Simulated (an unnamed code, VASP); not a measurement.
# Two plane-wave programs on HgH3

INCAR

```
PREC = Accurate
ENCUT = 550
EDIFF = 1E-7
ISMEAR = 0
SIGMA = 0.1
LREAL = False
LASPH = True
NELM = 120
ALGO = Normal
ISIF = 3
LWAVE = False
LCHARG = False
GGA = PE
IBRION = 2
NSW = 90
EDIFFG = -0.04
GGA_COMPAT = False
NELMIN = 4
```

KPOINTS

```
Automatic mesh
0
Gamma
  6 6 6
```

The input POSCAR:

```
HgH3
1.0
    3.4842748984      0.0000000000      0.0000000000
    0.0000000000      3.4842748984      0.0000000000
    0.0000000000      0.0000000000      3.4842748984
Hg H
1 3
Direct
    0.0000000000      0.0000000000      0.0000000000
    0.0000000000      0.5000000000      0.5000000000
    0.5000000000      0.0000000000      0.5000000000
    0.5000000000      0.5000000000      0.0000000000
```

Input for the unnamed code:

```yaml
crystal:
  lattice:
    - [3.4842748984, 0.0, 0.0]
    - [0.0, 3.4842748984, 0.0]
    - [0.0, 0.0, 3.4842748984]
  atoms:
    - { symbol: Hg, position: [0.0, 0.0, 0.0] }
    - { symbol: H, position: [0.0, 0.5, 0.5] }
    - { symbol: H, position: [0.5, 0.0, 0.5] }
    - { symbol: H, position: [0.5, 0.5, 0.0] }
basis:
  ecutwfc: 420
kpoints:
  mp_grid: { grid: [6, 6, 6] }
hamiltonian:
  xc: pbe
scf:
  occupations: { method: gaussian, width: 0.1 }
  lower_state_search: "off"
output:
  forces: true
  stress: true
  eigenvalues: true
relax:
  adjacent_minimum: "off"
  f_tol: 0.04
  max_steps: 70
  cell: { stress_tol: 0.4 }
```

Alike in both runs: task relaxation of cell and atoms; functional PBE; k mesh 6 × 6 × 6; occupations gaussian, width 0.1 eV; no spin polarisation.

```csv
,VASP,unnamed code
version,VASP 6.6.1,unnamed code
potentials or method,"VASP PAW PBE potentials, release 64 (Hg_sv_GW, H), cutoff 550 eV","scalar-relativistic, plane waves, PAW"
valence electrons in the cell,23,23
```

```tsv
	VASP	unnamed code	unnamed code less VASP
gap on the k mesh at the Fermi level, each at its own relaxed structure (eV)	none	none	-
relaxed volume (Å³/atom)	8.97	8.96	-0.010
relaxed length of the cell vector where the two differ most in proportion (Å)	3.298	3.297	-0.0012
```

A gap of «none» marks a metal or a gap that the smearing closes.

Neither program's run includes spin-orbit coupling. Noted on VASP's run: the volume moved by over 15 %.

Run times:

- unnamed code: 3.1 s of wall time on 1 thread of an Intel Xeon Platinum 8488C (Sapphire Rapids), started by `dft run input.yaml --threads 1 --pin off --max-ram 2560MiB --backend cpu --events-out ev --progress --plain --runs-dir out`.

Each time is that of a single run on a host shared with other jobs, which can slow it. The unnamed code's time covers its whole relaxation, of 4 steps. The unnamed code was a development build. These times show the scale of the cost.
